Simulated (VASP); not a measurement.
BeCd2Te3: single point with PBE

BeCd2Te3:

```
Be Cd Te
1.0
     4.45531    0.00000    0.00000
    -2.22766    3.85841    0.00000
     0.00000    0.00000   11.03325
Be Cd Te
1 2 3
Direct
  0.00000 0.00000 0.00140
  0.33333 0.66667 0.32353
  0.66667 0.33333 0.68365
  0.00000 0.00000 0.22171
  0.66667 0.33333 0.94056
  0.33333 0.66667 0.57915
```

```yaml
Program: VASP 6.6.1
Task: single point
Functional: PBE
Potentials_or_basis: VASP PAW PBE potentials, release 64 (Be, Cd, Te)
Cutoff: 600 eV
k_mesh: 4 × 4 × 2
Occupations: gaussian, width 0.2 eV
Spin: no spin polarisation
Dipole_correction: no
Further_INCAR_settings: ALGO = Normal; EDIFF = 1e-06; NBANDS = 31
```

The pressure is 0.1 GPa. The largest force is 0.048 eV/Å and the band gap on the k mesh is 1.03 eV.

Forces on the atoms (eV/Å):
```
Be   0.000  0.000  0.032
Cd   0.000  0.000  0.022
Cd   0.000  0.000 -0.040
Te   0.000  0.000 -0.048
Te   0.000  0.000  0.005
Te   0.000  0.000  0.028
```

Levels at points of the mesh, in eV from the valence-band top:
| k point | band 19 | band 20 | band 21 | band 22 | band 23 | band 24 | band 25 | band 26 |
| --- | --- | --- | --- | --- | --- | --- | --- | --- |
| (0.00, 0.00, 0.00) | -0.48 | -0.40 | 0.00 | 0.00 | 1.03 | 1.74 | 2.47 | 3.56 |
| (0.50, 0.00, 0.00) | -1.97 | -1.89 | -1.21 | -1.01 | 1.99 | 2.37 | 2.76 | 2.97 |
| (0.00, 0.00, 0.50) | -0.34 | -0.34 | -0.14 | -0.14 | 1.59 | 2.18 | 2.30 | 3.61 |
| (0.50, 0.00, 0.50) | -2.29 | -1.47 | -1.07 | -0.77 | 1.69 | 2.18 | 3.11 | 3.35 |

Wall time 70 s on 1 thread of Intel Xeon 8481C, on a shared host, peak memory 0.35 GiB.

Caveat: spin-orbit coupling is left out, which moves the levels of the heavy elements.
